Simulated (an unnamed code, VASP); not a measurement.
# ScAgC6N6: VASP beside the unnamed code

```
Sc Ag C N
1.0
     5.41060   -5.41078    0.00000
     5.41060    5.41078    0.00000
    -5.36018    0.00000    6.09889
Sc Ag C N
1 1 6 6
Direct
  0.50000 0.50000 0.50000
  0.00000 0.00000 0.50000
  0.77190 0.77190 0.04358
  0.81358 0.18642 0.50000
  0.18650 0.18650 0.50013
  0.22810 0.22810 0.95642
  0.18642 0.81358 0.50000
  0.81350 0.81350 0.49987
  0.67475 0.67475 0.85075
  0.70633 0.29367 0.50000
  0.29400 0.29400 0.50066
  0.32525 0.32525 0.14925
  0.29367 0.70633 0.50000
  0.70600 0.70600 0.49934
```

Change from the starting cell: the structure that the rattled cell fell into.

Alike in both runs: functional PBE; k mesh 4 × 4 × 6; occupations gaussian, width 0.02 eV; no spin polarisation.

The unnamed code relaxed the structure, and its values are those at the end. VASP's run is a single point on that final structure, the one shown.

|  | VASP | unnamed code |
| --- | --- | --- |
| version | VASP 6.6.1 | unnamed code |
| potentials or method | VASP PAW PBE potentials, release 64 (Sc_sv, Ag, C, N) | scalar-relativistic, plane waves, PAW |
| plane-wave cutoff (eV) | 520 | 420 |
| valence electrons in the cell | 76 | 84 |

The unnamed code gave:

```
gap on the k mesh at the Fermi level (eV) : 1.54
least direct gap on the mesh (eV)         : 1.58
pressure (GPa)                            : 0.0
rms of the force components (eV/Å)        : 0.001
```

Problem. What did VASP give for the same quantities?

Solution. gap on the k mesh at the Fermi level (eV): 1.49; least direct gap on the mesh (eV): 1.54; pressure (GPa): 0.4; rms of the force components (eV/Å): 0.222.

One of these differences is far larger than is usual between the two programs; its cause wasn't traced. With one functional, cell and mesh, what is left measures potentials, basis and numerics. VASP's potentials hold 76 valence electrons a cell and the unnamed code's 84, so a difference there can come from the potentials and not from the codes.

Noted on VASP's run: the standard files for N, O and F lose accuracy on very short bonds.

Cost of the runs:

|  | VASP | unnamed code |
| --- | --- | --- |
| wall time | not given | 45 s |
| run on | 1 core | 1 thread |
| processor | Intel Xeon 8259CL | AMD EPYC 9R14 (Zen 4) |
| launch command | `mpirun -np 1 vasp_std > vasp.out` | `dft run input.yaml --threads 1 --pin off --max-ram 2560MiB --backend cpu --events-out ev --progress --plain --runs-dir out` |

Each run was timed once on a host shared with other jobs, which can slow it. The unnamed code's time covers its whole relaxation, of 2 steps. The unnamed code was a development build. These times show the scale of the cost.
